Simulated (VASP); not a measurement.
# WS2 in VASP: notebook

WS2 is run at these levels: LDA; tasks: single point, relaxation of cell and atoms.

Everything below comes from runs of VASP 6.6.1. Logs are shortened: lines on timing, memory, paths and dates and some standing lists are left out, and cuts for length are marked.

### 1 The cell of the first run

The cell holds a slab with vacuum, 3 atoms: a = 3.125 Å, b = 3.125 Å, c = 16.953 Å, α = 90.00°, β = 90.00°, γ = 120.00°.

### 2 Single point, LDA

INCAR reads:

```
PREC = Accurate
ENCUT = 520
EDIFF = 1E-7
ISMEAR = 0
SIGMA = 0.02
LREAL = False
LASPH = True
NELM = 80
ALGO = Normal
ISIF = 2
LWAVE = False
LCHARG = True
LELF = True
LVHAR = True
NBANDS = 20
```

KPOINTS reads:

```
regular mesh
0
Gamma
  12 12 2
```

POSCAR reads:

```
WS2
1.0
    3.1254814186      0.0000000000      0.0000000000
   -1.5627407093      2.7067463075      0.0000000000
    0.0000000000      0.0000000000     16.9531110566
W S
1 2
Direct
    0.3333333333      0.6666666667      0.0000000000
    0.6666666667      0.3333333333      0.9079479246
    0.6666666667      0.3333333333      0.0920520754
```

Potentials or basis: VASP PAW LDA potentials, release 64 (W_sv, S).

Run with:

```sh
cat potpaw_LDA.64/W_sv/POTCAR potpaw_LDA.64/S/POTCAR > POTCAR
mpirun -np 1 vasp_std > vasp.out
```

OUTCAR:

```text
PREC = Accurate
   ENCUT = 520
   EDIFF = 1E-7
   ISMEAR = 0
   LREAL = False
   LASPH = True
   NELM = 80
   ISIF = 2

 ion  position               nearest neighbor table
   1  0.333  0.667  0.000-   2 2.39   3 2.39   2 2.39   3 2.39   2 2.39   3 2.39
   2  0.667  0.333  0.908-   1 2.39   1 2.39   1 2.39
   3  0.667  0.333  0.092-   1 2.39   1 2.39   1 2.39

  LATTYP: Found a hexagonal cell.
 ALAT       =     3.1254814186
 C/A-ratio  =     5.4241599248

  Lattice vectors:

 A1 = (   3.1254814186,   0.0000000000,   0.0000000000)
 A2 = (  -1.5627407093,   2.7067463075,   0.0000000000)
 A3 = (   0.0000000000,   0.0000000000,  16.9531110566)

Analysis of symmetry for initial positions (statically):
=====================================================================
 Subroutine PRICEL returns:
 Original cell was already a primitive cell.

 Routine SETGRP: Setting up the symmetry group for a
 hexagonal supercell.

 Subroutine GETGRP returns: Found 12 space group operations
 (whereof 12 operations were pure point group operations)
 out of a pool of 24 trial point group operations.

The static configuration has the point symmetry D_3h.

Analysis of symmetry for dynamics (positions and initial velocities):
=====================================================================
 Subroutine PRICEL returns:
 Original cell was already a primitive cell.

 Routine SETGRP: Setting up the symmetry group for a
 hexagonal supercell.

 Subroutine GETGRP returns: Found 12 space group operations
 (whereof 12 operations were pure point group operations)
 out of a pool of 24 trial point group operations.

The dynamic configuration has the point symmetry D_3h.

 Subroutine INISYM returns: Found 12 space group operations
 (whereof 12 operations are pure point group operations),
 and found     1 'primitive' translations

----------------------------------------------------------------------------------------

                                     Primitive cell

  volume of cell :     143.4214

  direct lattice vectors                    reciprocal lattice vectors
     3.125481419  0.000000000  0.000000000     0.319950710  0.184723629  0.000000000
    -1.562740709  2.706746308  0.000000000     0.000000000  0.369447257  0.000000000
     0.000000000  0.000000000 16.953111057     0.000000000  0.000000000  0.058986224

  length of vectors
     3.125481419  3.125481419 16.953111057     0.369447257  0.369447257  0.058986224

  position of ions in fractional coordinates (direct lattice)
     0.333333333  0.666666667  0.000000000
     0.666666667  0.333333333  0.907947925
     0.666666667  0.333333333  0.092052075

  ion indices of the primitive-cell ions
   primitive index   ion index
                 1           1
                 2           2
                 3           3

----------------------------------------------------------------------------------------

 KPOINTS: regular mesh

Automatic generation of k-mesh.
 Grid dimensions read from file:
 generate k-points for:   12   12    2

 Generating k-lattice:

  Cartesian coordinates                     Fractional coordinates (reciprocal lattice)
     0.026662559  0.015393636  0.000000000     0.083333333  0.000000000  0.000000000
     0.000000000  0.030787271  0.000000000     0.000000000  0.083333333  0.000000000
     0.000000000  0.000000000  0.029493112     0.000000000  0.000000000  0.500000000

  Length of vectors
     0.030787271  0.030787271  0.029493112

  Shift w.r.t. Gamma in fractional coordinates (k-lattice)
     0.000000000  0.000000000  0.000000000

 Subroutine IBZKPT returns following result:
 ===========================================

 Found     38 irreducible k-points:

 Following reciprocal coordinates:
            Coordinates               Weight
  0.000000  0.000000  0.000000      1.000000
  0.083333 -0.000000  0.000000      6.000000
  0.166667 -0.000000  0.000000      6.000000
  0.250000 -0.000000  0.000000      6.000000
  0.333333 -0.000000  0.000000      6.000000
  0.416667 -0.000000  0.000000      6.000000
[... 16 lines left out ...]
  0.250000 -0.000000  0.500000      6.000000
  0.333333 -0.000000  0.500000      6.000000
 [... further k-points ...]
   k-points           NKPTS =     38   k-points in BZ     NKDIM =     38   number of bands    NBANDS=     20
   number of dos      NEDOS =    301   number of ions     NIONS =      3
   total plane-waves  NPLWV =  72576
   dimension x,y,z NGX =    24 NGY =   24 NGZ =  126
   dimension x,y,z NGXF=    48 NGYF=   48 NGZF=  252
   ions per type =               1   2
   NGX,Y,Z   is equivalent  to a cutoff of  12.77, 12.77, 12.36 a.u.
   NGXF,Y,Z  is equivalent  to a cutoff of  25.53, 25.53, 24.71 a.u.
 SYSTEM =  unknown system
   PREC   = accura    normal or accurate (medium, high low for compatibility)
   ISTART =      0    job   : 0-new  1-cont  2-samecut
   ICHARG =      2    charge: 1-file 2-atom 10-const
   ISPIN  =      1    spin polarized calculation?
   LNONCOLLINEAR =      F non collinear calculations
   LSORBIT =      F    spin-orbit coupling
   LASPH  =      T    aspherical Exc in radial PAW
   ENCUT  =  520.0 eV  38.22 Ry    6.18 a.u.   5.81  5.81 31.52*2*pi/ulx,y,z
   NELM   =     80;   NELMIN=  2; NELMDL= -5     # of ELM steps
   EDIFF  = 0.1E-06   stopping-criterion for ELM
   LREAL  =      F    real-space projection
   EDIFFG = 0.1E-05   stopping-criterion for IOM
   NSW    =      0    number of steps for IOM
   IBRION =     -1    ionic relax: 0-MD 1-quasi-New 2-CG
   NFREE  =      0    steps in history (QN), initial steepest desc. (CG)
   ISIF   =      2    stress and relaxation
   ISYM   =      2    0-nonsym 1-usesym 2-fastsym
   POTIM  = 0.5000    time-step for ionic-motion
   TEBEG  =    0.0;   TEEND  =   0.0 temperature during run
   PSTRESS=    0.0 pullay stress
   NELECT =      26.0000    total number of electrons
   NUPDOWN=      -1.0000    fix difference up-down
   EMIN   =  10.00;   EMAX   =-10.00  energy-range for DOS
   EFERMI =   0.00;   METHOD = LEGACY
   ISMEAR =     0;   SIGMA  =   0.02  broadening in eV -4-tet -1-fermi 0-gaus
   EFERMI_NEDOS =   21; number of points for ismear=-14 and -15
   IALGO  =     38    algorithm
   IMIX   =      4    mixing-type and parameters
     AMIX     =   0.40;   BMIX     =  1.00
     AMIX_MAG =   1.60;   BMIX_MAG =  1.00
  volume/ion in A,a.u.               =      47.81       322.62
  Fermi-wavevector in a.u.,A,eV,Ry     =   0.926534  1.750895 11.680127  0.858465
  Thomas-Fermi vector in A             =   2.052507
   LORBIT       =      0    0 simple, 1 ext, 2 COOP (PROOUT), +10 PAW based schemes
   GGA     = CA    functional components
   LHFCALC =     F    Hartree Fock is set to
   AEXX    =    0.0000 exact exchange contribution
   IVDW    =     0    specifies the selected vdW correction
   LEPSILON=     F    determine dielectric tensor
   LRPA    =     F    only Hartree local field effects (RPA)
 non-spin polarized calculation
 Gauss-broadening in eV      SIGMA  =   0.02
  energy-cutoff  :      520.00
  volume of cell :      143.42
 maximum number of plane-waves:      3902
 NGX is ok and might be reduce to    24
   NGX = 11   NGY = 11   NGZ = 63

 number of electron      25.9999997 magnetization

 Free energy of the ion-electron system (eV)
  ---------------------------------------------------
  ext. energy  EPLUGINS =         0.00000000
  ---------------------------------------------------
  free energy    TOTEN  =       -26.15276725 eV

  energy without entropy =      -26.15276725  energy(sigma->0) =      -26.15276725

 E-fermi :  -1.0874     XC(G=0):  -4.7058

 val. band max:       -1.2624512688   @ k =   0.3333   0.3333   0.0000
 cond. band min:       0.7362314595   @ k =   0.3333   0.3333   0.0000
 fundamental gap:      1.9986827283
 Fermi energy:        -1.0874441929

 k-point     1 :       0.0000    0.0000    0.0000
  band No.  band energies     occupation
      1     -74.7050      2.00000
      2     -39.2699      2.00000
      3     -39.0462      2.00000
      4     -39.0462      2.00000
      5     -16.1647      2.00000
      6     -14.4260      2.00000
[... 12 lines left out ...]
     19       4.3849      0.00000
     20       4.5544      0.00000

 k-point     2 :       0.0833   -0.0000    0.0000
  band No.  band energies     occupation
      1     -74.7035      2.00000
      2     -39.2647      2.00000
      3     -39.0748      2.00000
      4     -39.0527      2.00000
      5     -16.0399      2.00000
      6     -14.3814      2.00000
[... 12 lines left out ...]
     19       4.5264      0.00000
     20       4.9802      0.00000

 k-point     3 :       0.1667   -0.0000    0.0000
  band No.  band energies     occupation
      1     -74.6994      2.00000
      2     -39.2505      2.00000
      3     -39.1523      2.00000
      4     -39.0707      2.00000
      5     -15.6842      2.00000
      6     -14.2548      2.00000
[... 12 lines left out ...]
     19       4.9311      0.00000
     20       5.8382      0.00000

 k-point     4 :       0.2500   -0.0000    0.0000
  band No.  band energies     occupation
      1     -74.6937      2.00000
      2     -39.2566      2.00000
      3     -39.2309      2.00000
      4     -39.0951      2.00000
      5     -15.1544      2.00000
      6     -14.0684      2.00000
[... 12 lines left out ...]
     19       5.5254      0.00000
     20       6.3254      0.00000

 k-point     5 :       0.3333   -0.0000    0.0000
  band No.  band energies     occupation
      1     -74.6880      2.00000
      2     -39.3591      2.00000
      3     -39.2113      2.00000
      4     -39.1194      2.00000
      5     -14.5507      2.00000
      6     -13.8627      2.00000
[... 12 lines left out ...]
     19       6.0509      0.00000
     20       6.2617      0.00000
[... 353 lines left out ...]
      6     -14.3815      2.00000
[... 12 lines left out ...]
     19       4.3489      0.00000
     20       5.1137      0.00000

 k-point    22 :       0.1667   -0.0000    0.5000
  band No.  band energies     occupation
      1     -74.6994      2.00000
      2     -39.2505      2.00000
      3     -39.1523      2.00000
      4     -39.0707      2.00000
      5     -15.6842      2.00000
      6     -14.2548      2.00000
[... 12 lines left out ...]
     19       4.8210      0.00000
     20       6.1252      0.00000

 k-point    23 :       0.2500   -0.0000    0.5000
  band No.  band energies     occupation
      1     -74.6937      2.00000
      2     -39.2566      2.00000
      3     -39.2309      2.00000
      4     -39.0951      2.00000
      5     -15.1544      2.00000
      6     -14.0684      2.00000
[... 12 lines left out ...]
     19       5.3944      0.00000
     20       6.6817      0.00000

 k-point    24 :       0.3333   -0.0000    0.5000
  band No.  band energies     occupation
      1     -74.6880      2.00000
      2     -39.3591      2.00000
      3     -39.2113      2.00000
      4     -39.1194      2.00000
      5     -14.5507      2.00000
      6     -13.8627      2.00000
[... 12 lines left out ...]
     19       6.0119      0.00000
     20       6.3175      0.00000

 [... further k-points ...]

------------------------ aborting loop because EDIFF is reached ----------------------------------------

  FORCE on cell =-STRESS in cart. coord.  units (eV):
  Direction    XX          YY          ZZ          XY          YZ          ZX
  --------------------------------------------------------------------------------------
  -------------------------------------------------------------------------------------
  Total        0.1294981      0.1294981      0.1193347      0.0000000      0.0000000      0.0000000
  in kB        1.4466391      1.4466391      1.3331026      0.0000000      0.0000000      0.0000000
  external PRESSURE =       1.4087936 kB  Pullay stress =       0.0000000 kB

 VOLUME and BASIS-vectors are now :
 -----------------------------------------------------------------------------
  energy-cutoff  :      520.00
  volume of cell :      143.42
      direct lattice vectors                 reciprocal lattice vectors
     3.125481419  0.000000000  0.000000000     0.319950710  0.184723629  0.000000000
    -1.562740709  2.706746308  0.000000000     0.000000000  0.369447257  0.000000000
     0.000000000  0.000000000 16.953111057     0.000000000  0.000000000  0.058986224

 POSITION                                       TOTAL-FORCE (eV/Angst)
 -----------------------------------------------------------------------------------
     -0.00000      1.80450      0.00000        -0.000000      0.000000      0.000000
      1.56274      0.90225     15.39254         0.000000      0.000000     -0.047364
      1.56274      0.90225      1.56057         0.000000     -0.000000      0.047364
 -----------------------------------------------------------------------------------
    total drift:                               -0.000000      0.000000     -0.000000

  FREE ENERGIE OF THE ION-ELECTRON SYSTEM (eV)
  ---------------------------------------------------
  free  energy   TOTEN  =       -26.1527672502 eV

  energy  without entropy=      -26.1527672502  energy(sigma->0) =      -26.15276725
```

Wall time 55 s (1 thread of Intel Xeon 6975P-C (Granite Rapids), shared host); peak memory 0.26 GiB.

Results:

```yaml
Free_energy: -26.1528 eV
Largest_force: 0.047 eV/Å
Band_gap_on_the_k_mesh: 2.00 eV
```

Forces on the atoms (eV/Å):
```
W    0.000  0.000  0.000
S    0.000  0.000 -0.047
S    0.000  0.000  0.047
```

Caveat: spin-orbit coupling is left out, which moves the levels of the heavy elements.

### 3 Single point, LDA

INCAR reads:

```
PREC     = Accurate       # precision mode
ENCUT    = 520            # plane-wave cutoff, eV
EDIFF    = 1E-6           # SCF threshold, eV
ISMEAR   = 0              # smearing method
SIGMA    = 0.05           # smearing width, eV
LREAL    = False          # projectors in reciprocal space
LASPH    = True           # aspherical terms in the spheres
NELM     = 100            # most SCF steps
ALGO     = Normal         # electronic algorithm
ISIF     = 2              # what is computed and relaxed
LWAVE    = False          # write WAVECAR
LCHARG   = False          # write CHGCAR
NBANDS   = 20             # bands
```

KPOINTS is that of step 2.

POSCAR is that of step 2.

Potentials or basis: VASP PAW LDA potentials, release 64 (W_sv, S).

Run with:

```sh
cat potpaw_LDA.64/W_sv/POTCAR potpaw_LDA.64/S/POTCAR > POTCAR
mpirun -np 1 vasp_std > vasp.out
```

Wall time 50 s (1 thread of Intel Xeon 6975P-C (Granite Rapids), shared host); peak memory 0.26 GiB.

Results (log left out):

```yaml
Free_energy: -26.1528 eV
Largest_force: 0.047 eV/Å
Band_gap_on_the_k_mesh: 2.00 eV
```

Forces on the atoms (eV/Å):
```
W    0.000  0.000  0.000
S    0.000  0.000 -0.047
S    0.000  0.000  0.047
```

Levels at points of the mesh, in eV from the valence-band top:
```csv
k point,band 10,band 11,band 12,band 13,band 14,band 15,band 16,band 17
"(0.00, 0.00, 0.00)",-2.20,-1.56,-1.56,-0.16,3.06,3.06,3.25,3.25
"(0.50, 0.00, 0.00)",-3.46,-2.17,-1.12,-0.92,3.07,3.48,4.11,4.95
"(0.00, 0.00, 0.50)",-2.20,-1.56,-1.56,-0.16,3.06,3.06,3.25,3.25
"(0.50, 0.00, 0.50)",-3.46,-2.17,-1.12,-0.92,3.07,3.48,4.11,4.95
```

Caveat: spin-orbit coupling is left out, which moves the levels of the heavy elements.

### 4 Relaxation of cell and atoms, LDA

This run uses another cell than the first one.

INCAR reads:

```
PREC = Accurate
ENCUT = 600
EDIFF = 1E-7
ISMEAR = 0
SIGMA = 0.02
LREAL = F
LASPH = T
NELM = 60
ALGO = Normal
ISIF = 3
LWAVE = F
LCHARG = F
IBRION = 2
NSW = 100
EDIFFG = -0.005
```

KPOINTS reads:

```
Automatic mesh
0
Gamma
  12 12 2
```

POSCAR reads:

```
WS2
1.0
    3.1835163552      0.0000000000      0.0000000000
   -1.5917581776      2.7570060369      0.0000000000
    0.0000000000      0.0000000000     16.9505778900
W S
1 2
Direct
    0.3333333300      0.6666666700      0.0000000000
    0.6666666700      0.3333333300      0.9079994900
    0.6666666700      0.3333333300      0.0920005100
```

Run with:

```sh
cat potpaw_LDA.64/W_sv/POTCAR potpaw_LDA.64/S/POTCAR > POTCAR
mpirun -np 1 vasp_std > vasp.out
```

Run time: 5.7 min. Hardware: 1 thread of Intel Xeon 6975P-C (Granite Rapids), shared host; peak memory 0.34 GiB.

The run converged. Its results:

- Free energy: -26.1541 eV
- Relaxed cell: a = 3.128 Å, b = 3.128 Å, c = 16.961 Å, α = 90.00°, β = 90.00°, γ = 120.00°
- Space group after relaxing (to 0.1 Å): P-6m2 (No. 187)
- Energy gained by relaxing: 12.3 meV/atom
- Ionic steps: 6
- Band gap on the k mesh: 1.99 eV

Forces in eV/Å, atoms in the order of the input:
```
W    0.000  0.000  0.000
S    0.000  0.000 -0.003
S    0.000  0.000  0.003
```

Step by step:
| step | energy change (eV) | largest force (eV/Å) | pressure (GPa) | volume (Å³) |
| --- | --- | --- | --- | --- |
| 1 | 0.0000 | 0.3586 | -1.93 | 148.77 |
| 2 | 0.0975 | 1.5677 | 4.77 | 136.25 |
| 3 | -0.0311 | 0.2197 | 0.00 | 144.49 |
| 4 | -0.0311 | 0.2321 | 0.04 | 144.40 |
| 5 | -0.0365 | 0.0482 | 0.00 | 143.60 |
| 6 | -0.0368 | 0.0027 | 0.00 | 143.75 |

Final structure:
```
W S
1.0
     3.12838    0.00000    0.00000
    -1.56419    2.70926    0.00000
     0.00000    0.00000   16.96083
W S
1 2
Direct
  0.33333 0.66667 0.00000
  0.66667 0.33333 0.90793
  0.66667 0.33333 0.09207
```

Levels at points of the mesh, in eV from the valence-band top:
```csv
k point,band 9,band 10,band 11,band 12,band 13,band 14,band 15,band 16,band 17
"(0.00, 0.00, 0.00)",-2.86,-2.20,-1.56,-1.56,-0.16,3.05,3.05,3.24,3.24
"(0.50, 0.00, 0.00)",-4.52,-3.45,-2.16,-1.12,-0.92,3.06,3.47,4.11,4.94
"(0.00, 0.00, 0.50)",-2.86,-2.20,-1.56,-1.56,-0.16,3.05,3.05,3.24,3.24
"(0.50, 0.00, 0.50)",-4.52,-3.45,-2.16,-1.12,-0.92,3.06,3.47,4.11,4.94
```

Caveat: spin-orbit coupling is left out, which moves the levels of the heavy elements.

### 5 Overview

```tsv
task	cell	cutoff (eV)	smearing	gap on the mesh (eV)	largest force (eV/Å)
single point	a = 3.125, b = 3.125, c = 16.953 Å, angles 90.0, 90.0, 120.0°, 3 atoms	520	gaussian 0.02 eV	2.00	0.05
single point	a = 3.125, b = 3.125, c = 16.953 Å, angles 90.0, 90.0, 120.0°, 3 atoms	520	gaussian 0.05 eV	2.00	0.05
relaxation of cell and atoms	relaxed from a = 3.184, b = 3.184, c = 16.951 Å, angles 90.0, 90.0, 120.0°, 3 atoms	600	gaussian 0.02 eV	1.99	-
```

Alike in all rows: level LDA; potentials or basis VASP PAW LDA potentials, release 64 (W_sv, S); no spin polarisation; k mesh 12 × 12 × 2.

Caveats: spin-orbit coupling is left out, which moves the levels of the heavy elements.

Total energies depend on the potentials used, so only differences within one code and one set of settings carry meaning.
